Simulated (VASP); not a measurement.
# GaSb in VASP: single point with PBE+D3(BJ)

Aim: the single point of GaSb with PBE+D3(BJ).

Everything below comes from runs of VASP 6.6.1. Logs are shortened: lines on timing, memory, paths and dates and some standing lists are left out, and cuts for length are marked.

## 1. The cell of the first run

The cell holds a slab with vacuum, 4 atoms: a = 4.349 Å, b = 4.349 Å, c = 18.910 Å, α = 90.00°, β = 90.00°, γ = 120.00°.

## 2. Single point, PBE+D3(BJ) (layers slid over each other)

Contents of INCAR:

```
ALGO = Normal
DIPOL = 0.5 0.5 0.376
EDIFF = 1E-6
ENCUT = 400
GGA = PE
GGA_COMPAT = F
IDIPOL = 3
ISIF = 2
ISMEAR = 0
IVDW = 12
LASPH = T
LCHARG = T
LDIPOL = T
LELF = T
LREAL = F
LVACPOTAV = T
LVHAR = T
LWAVE = F
NBANDS = 26
NELM = 120
NELMDL = -8
PREC = Accurate
SIGMA = 0.05
```

Contents of KPOINTS:

```
k-points
0
Gamma
  6 6 1
```

Contents of POSCAR:

```
GaSb
1.0
    4.3491655765      0.0000000000      0.0000000000
   -2.1745827882      3.7664878745      0.0000000000
    0.0000000000      0.0000000000     18.9102903910
Ga Sb
2 2
Direct
    0.3333333333      0.6666666667      0.2752546411
    0.0000000000      1.2222222222      0.5134923997
    0.6666666667      0.3333333333      0.2379656741
    0.3333333333      0.8888888889      0.4762034326
```

Potentials or basis: VASP PAW PBE potentials, release 64 (Ga_d, Sb).

On the command line:

```console
$ cat potpaw_PBE.64/Ga_d/POTCAR potpaw_PBE.64/Sb/POTCAR > POTCAR
$ mpirun -np 1 vasp_std > vasp.out
```

OUTCAR:

```text
EDIFF = 1E-6
   ENCUT = 400
   GGA = PE
   ISIF = 2
   ISMEAR = 0
   IVDW = 12
   LASPH = T
   LREAL = F
   NELM = 120
   NELMDL = -8
   PREC = Accurate
 IVDW          = 12

 ion  position               nearest neighbor table
   1  0.333  0.667  0.275-   3 2.61   3 2.61   3 2.61
   2  0.000  0.222  0.513-   4 2.61   4 2.61   4 2.61
   3  0.667  0.333  0.238-   1 2.61   1 2.61   1 2.61
   4  0.333  0.889  0.476-   2 2.61   2 2.61   2 2.61

  LATTYP: Found a hexagonal cell.
 ALAT       =     4.3491655765
 C/A-ratio  =     4.3480272384

  Lattice vectors:

 A1 = (   4.3491655765,   0.0000000000,   0.0000000000)
 A2 = (  -2.1745827882,   3.7664878745,   0.0000000000)
 A3 = (   0.0000000000,   0.0000000000,  18.9102903910)

Analysis of symmetry for initial positions (statically):
=====================================================================
 Subroutine PRICEL returns:
 Original cell was already a primitive cell.

 Routine SETGRP: Setting up the symmetry group for a
 hexagonal supercell.

 Subroutine GETGRP returns: Found  1 space group operations
 (whereof  1 operations were pure point group operations)
 out of a pool of 24 trial point group operations.

The static configuration has the point symmetry C_1 .

Analysis of symmetry for dynamics (positions and initial velocities):
=====================================================================
 Subroutine PRICEL returns:
 Original cell was already a primitive cell.

 Routine SETGRP: Setting up the symmetry group for a
 hexagonal supercell.

 Subroutine GETGRP returns: Found  1 space group operations
 (whereof  1 operations were pure point group operations)
 out of a pool of 24 trial point group operations.

The dynamic configuration has the point symmetry C_1 .

 Subroutine INISYM returns: Found  1 space group operations
 (whereof  1 operations are pure point group operations),
 and found     1 'primitive' translations

----------------------------------------------------------------------------------------

                                     Primitive cell

  volume of cell :     309.7710

  direct lattice vectors                    reciprocal lattice vectors
     4.349165576  0.000000000  0.000000000     0.229929163  0.132749664  0.000000000
    -2.174582788  3.766487875  0.000000000     0.000000000  0.265499328  0.000000000
     0.000000000  0.000000000 18.910290391     0.000000000  0.000000000  0.052881261

  length of vectors
     4.349165576  4.349165576 18.910290391     0.265499328  0.265499328  0.052881261

  position of ions in fractional coordinates (direct lattice)
     0.333333333  0.666666667  0.275254641
     0.000000000  0.222222222  0.513492400
     0.666666667  0.333333333  0.237965674
     0.333333333  0.888888889  0.476203433

  ion indices of the primitive-cell ions
   primitive index   ion index
                 1           1
                 2           2
                 3           3
                 4           4

----------------------------------------------------------------------------------------

 KPOINTS: k-points

Automatic generation of k-mesh.
 Grid dimensions read from file:
 generate k-points for:    6    6    1

 Generating k-lattice:

  Cartesian coordinates                     Fractional coordinates (reciprocal lattice)
     0.038321527  0.022124944  0.000000000     0.166666667  0.000000000  0.000000000
     0.000000000  0.044249888  0.000000000     0.000000000  0.166666667  0.000000000
     0.000000000  0.000000000  0.052881261     0.000000000  0.000000000  1.000000000

  Length of vectors
     0.044249888  0.044249888  0.052881261

  Shift w.r.t. Gamma in fractional coordinates (k-lattice)
     0.000000000  0.000000000  0.000000000

 Subroutine IBZKPT returns following result:
 ===========================================

 Found     20 irreducible k-points:

 Following reciprocal coordinates:
            Coordinates               Weight
  0.000000  0.000000  0.000000      1.000000
  0.166667 -0.000000  0.000000      2.000000
  0.000000  0.166667  0.000000      2.000000
 -0.166667  0.166667  0.000000      2.000000
  0.333333  0.000000  0.000000      2.000000
  0.000000  0.333333  0.000000      2.000000
[... 12 lines left out ...]
  0.500000 -0.166667  0.000000      2.000000
  0.333333  0.333333  0.000000      2.000000
   k-points           NKPTS =     20   k-points in BZ     NKDIM =     20   number of bands    NBANDS=     26
   number of dos      NEDOS =    301   number of ions     NIONS =      4
   total plane-waves  NPLWV =  98784
   dimension x,y,z NGX =    28 NGY =   28 NGZ =  126
   dimension x,y,z NGXF=    56 NGYF=   56 NGZF=  252
   ions per type =               2   2
   NGX,Y,Z   is equivalent  to a cutoff of  10.70, 10.70, 11.08 a.u.
   NGXF,Y,Z  is equivalent  to a cutoff of  21.41, 21.41, 22.15 a.u.
 SYSTEM =  unknown system
   PREC   = accura    normal or accurate (medium, high low for compatibility)
   ISTART =      0    job   : 0-new  1-cont  2-samecut
   ICHARG =      2    charge: 1-file 2-atom 10-const
   ISPIN  =      1    spin polarized calculation?
   LNONCOLLINEAR =      F non collinear calculations
   LSORBIT =      F    spin-orbit coupling
   LASPH  =      T    aspherical Exc in radial PAW
   ENCUT  =  400.0 eV  29.40 Ry    5.42 a.u.   7.09  7.09 30.84*2*pi/ulx,y,z
   NELM   =    120;   NELMIN=  2; NELMDL= -8     # of ELM steps
   EDIFF  = 0.1E-05   stopping-criterion for ELM
   LREAL  =      F    real-space projection
   EDIFFG = 0.1E-04   stopping-criterion for IOM
   NSW    =      0    number of steps for IOM
   IBRION =     -1    ionic relax: 0-MD 1-quasi-New 2-CG
   NFREE  =      0    steps in history (QN), initial steepest desc. (CG)
   ISIF   =      2    stress and relaxation
   ISYM   =      2    0-nonsym 1-usesym 2-fastsym
   POTIM  = 0.5000    time-step for ionic-motion
   TEBEG  =    0.0;   TEEND  =   0.0 temperature during run
   PSTRESS=    0.0 pullay stress
   NELECT =      36.0000    total number of electrons
   NUPDOWN=      -1.0000    fix difference up-down
   EMIN   =  10.00;   EMAX   =-10.00  energy-range for DOS
   EFERMI =   0.00;   METHOD = LEGACY
   ISMEAR =     0;   SIGMA  =   0.05  broadening in eV -4-tet -1-fermi 0-gaus
   EFERMI_NEDOS =   21; number of points for ismear=-14 and -15
   IALGO  =     38    algorithm
   IMIX   =      4    mixing-type and parameters
     AMIX     =   0.40;   BMIX     =  1.00
     AMIX_MAG =   1.60;   BMIX_MAG =  1.00
  volume/ion in A,a.u.               =      77.44       522.61
  Fermi-wavevector in a.u.,A,eV,Ry     =   0.798906  1.509713  8.683919  0.638250
  Thomas-Fermi vector in A             =   1.905907
   LORBIT       =      0    0 simple, 1 ext, 2 COOP (PROOUT), +10 PAW based schemes
   GGA     = PE    functional components
   LHFCALC =     F    Hartree Fock is set to
   AEXX    =    0.0000 exact exchange contribution
   IVDW    =    12    specifies the selected vdW correction
   LEPSILON=     F    determine dielectric tensor
   LRPA    =     F    only Hartree local field effects (RPA)
 non-spin polarized calculation
 Gauss-broadening in eV      SIGMA  =   0.05
  energy-cutoff  :      400.00
  volume of cell :      309.77
 maximum number of plane-waves:      5661
   NGX = 15   NGY = 15   NGZ = 61

 number of electron      36.0000003 magnetization

 dipolmoment           0.000000      0.000000     -0.102821 electrons x Angstroem

 Free energy of the ion-electron system (eV)
  ---------------------------------------------------
  ext. energy  EPLUGINS =         0.00000000
  ---------------------------------------------------
  free energy    TOTEN  =       -13.23877289 eV

  energy without entropy =      -13.23877272  energy(sigma->0) =      -13.23877280

 E-fermi :  -1.0513     XC(G=0):  -4.2363

 val. band max:       -1.2064919720   @ k =   0.0000   0.0000   0.0000
 cond. band min:      -0.8999994137   @ k =   0.0000   0.0000   0.0000
 fundamental gap:      0.3064925584
 Fermi energy:        -1.0512865992

 k-point     1 :       0.0000    0.0000    0.0000
  band No.  band energies     occupation
      1     -16.4107      2.00000
      2     -16.3569      2.00000
      3     -16.3566      2.00000
      4     -16.2956      2.00000
      5     -16.2936      2.00000
      6     -15.7818      2.00000
[... 18 lines left out ...]
     25       2.9683      0.00000
     26       2.9983      0.00000

 k-point     2 :       0.1667   -0.0000    0.0000
  band No.  band energies     occupation
      1     -16.4063      2.00000
      2     -16.3606      2.00000
      3     -16.3570      2.00000
      4     -16.2974      2.00000
      5     -16.2900      2.00000
      6     -15.7775      2.00000
[... 18 lines left out ...]
     25       3.2501      0.00000
     26       3.3431      0.00000

 k-point     3 :       0.0000    0.1667    0.0000
  band No.  band energies     occupation
      1     -16.4065      2.00000
      2     -16.3607      2.00000
      3     -16.3569      2.00000
      4     -16.2960      2.00000
      5     -16.2912      2.00000
      6     -15.7774      2.00000
[... 18 lines left out ...]
     25       3.2350      0.00000
     26       3.3753      0.00000

 k-point     4 :      -0.1667    0.1667    0.0000
  band No.  band energies     occupation
      1     -16.4062      2.00000
      2     -16.3608      2.00000
      3     -16.3567      2.00000
      4     -16.2979      2.00000
      5     -16.2897      2.00000
      6     -15.7775      2.00000
[... 18 lines left out ...]
     25       3.2525      0.00000
     26       3.3551      0.00000
[... 380 lines left out ...]
      1     -16.3917      2.00000
      2     -16.3732      2.00000
      3     -16.3586      2.00000
      4     -16.3026      2.00000
      5     -16.2790      2.00000
      6     -15.7617      2.00000
[... 18 lines left out ...]
     25       4.2787      0.00000
     26       4.9934      0.00000

 k-point    19 :       0.5000   -0.1667    0.0000
  band No.  band energies     occupation
      1     -16.3903      2.00000
      2     -16.3738      2.00000
      3     -16.3585      2.00000
      4     -16.3040      2.00000
      5     -16.2784      2.00000
      6     -15.7623      2.00000
[... 18 lines left out ...]
     25       4.2988      0.00000
     26       4.9699      0.00000

 k-point    20 :       0.3333    0.3333    0.0000
  band No.  band energies     occupation
      1     -16.3835      2.00000
      2     -16.3793      2.00000
      3     -16.3596      2.00000
      4     -16.3040      2.00000
      5     -16.2778      2.00000
      6     -15.7545      2.00000
[... 18 lines left out ...]
     25       4.7096      0.00000
     26       4.9285      0.00000

------------------------ aborting loop because EDIFF is reached ----------------------------------------

 Edisp (eV)   -0.76391

 E8    (eV) :    -0.3674

  FORCE on cell =-STRESS in cart. coord.  units (eV):
  Direction    XX          YY          ZZ          XY          YZ          ZX
  --------------------------------------------------------------------------------------
  -------------------------------------------------------------------------------------
  Total      -0.11804    -0.06913    -0.99862     0.06078    -0.27346     0.09599
  in kB      -0.61053    -0.35754    -5.16498     0.31438    -1.41435     0.49647
  external pressure =       -2.04 kB  Pullay stress =        0.00 kB

 VOLUME and BASIS-vectors are now :
 -----------------------------------------------------------------------------
  energy-cutoff  :      400.00
  volume of cell :      309.77
      direct lattice vectors                 reciprocal lattice vectors
     4.349165576  0.000000000  0.000000000     0.229929163  0.132749664  0.000000000
    -2.174582788  3.766487875  0.000000000     0.000000000  0.265499328  0.000000000
     0.000000000  0.000000000 18.910290391     0.000000000  0.000000000  0.052881261

 POSITION                                       TOTAL-FORCE (eV/Angst)
 -----------------------------------------------------------------------------------
     -0.00000      2.51099      5.20515        -0.020016      0.012976      0.235889
     -0.48324      0.83700      9.71029        -0.010610      0.038270      0.013624
      2.17458      1.25550      4.50000        -0.006522      0.056245     -0.003478
     -0.48324      3.34799      9.00515         0.037149     -0.107491     -0.246035
 -----------------------------------------------------------------------------------
    total drift:                                0.000579     -0.000682      0.000470

  FREE ENERGIE OF THE ION-ELECTRON SYSTEM (eV)
  ---------------------------------------------------
  free  energy   TOTEN  =       -14.0026844932 eV

  energy  without entropy=      -14.0026843249  energy(sigma->0) =      -14.00268441

 vacuum level on the upper side and lower side of the slab         2.811         3.947
```

It took 5.1 min on 1 thread of Intel Xeon (Emerald Rapids), shared host; peak memory 0.36 GiB.

What came out:

```yaml
Free_energy: -14.0027 eV
Largest_force: 0.271 eV/Å
Band_gap_on_the_k_mesh: 0.31 eV
Dispersion_energy_per_atom: -0.191 eV
```

Forces in eV/Å, atoms in the order of the input:
```
Ga  -0.020  0.013  0.236
Ga  -0.011  0.038  0.014
Sb  -0.007  0.056 -0.003
Sb   0.037 -0.107 -0.246
```

Caveat: the cell differs from its parent crystal (layers slid over each other); semilocal functionals underestimate gaps, and a narrow one can read as zero; spin-orbit coupling is left out, which moves the levels of the heavy elements.
